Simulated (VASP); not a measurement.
**Te2W: single point with PBE+D3(BJ)**

The system is Te2W, a slab with vacuum.

```
W Te
1.0
     3.56800    0.00000    0.00000
    -1.78400    3.08998    0.00000
     0.00000    0.00000   32.00000
W Te
1 2
Direct
  0.00000 0.00000 0.50000
  0.33333 0.66667 0.55947
  0.33333 0.66667 0.44053
```

- Program: VASP 6.6.1
- Task: single point
- Functional: PBE
- Dispersion: D3(BJ)
- Potentials or basis: VASP PAW PBE potentials, release 64 (W_sv, Te)
- Cutoff: 400 eV
- k mesh: 9 × 9 × 1
- Occupations: gaussian, width 0.02 eV
- Spin: no spin polarisation
- Dipole correction: yes
- Further INCAR settings: ALGO = Normal; EDIFF = 1e-06; NBANDS = 20; NELMDL = -8

| Item | Value |
| --- | --- |
| Largest force | 1.283 eV/Å |
| Band gap on the k mesh | 1.17 eV |
| Dispersion energy per atom | -0.369 eV |

Forces on the atoms (eV/Å):
```
W    0.000  0.000  0.000
Te   0.000  0.000 -1.283
Te   0.000  0.000  1.283
```

Levels at points of the mesh, in eV from the valence-band top:
```
           k point  band 9  band 10  band 11  band 12  band 13  band 14  band 15  band 16  band 17  band 18
(0.00, 0.00, 0.00)   -1.53    -1.53    -0.73    -0.73    -0.69     2.89     2.89     3.04     3.04     3.68
```

Run time: 100 s on 1 thread of Intel Xeon 8481C, with other jobs on the host, peak memory 0.35 GiB.

Caveat: spin-orbit coupling is left out, which moves the levels of the heavy elements.
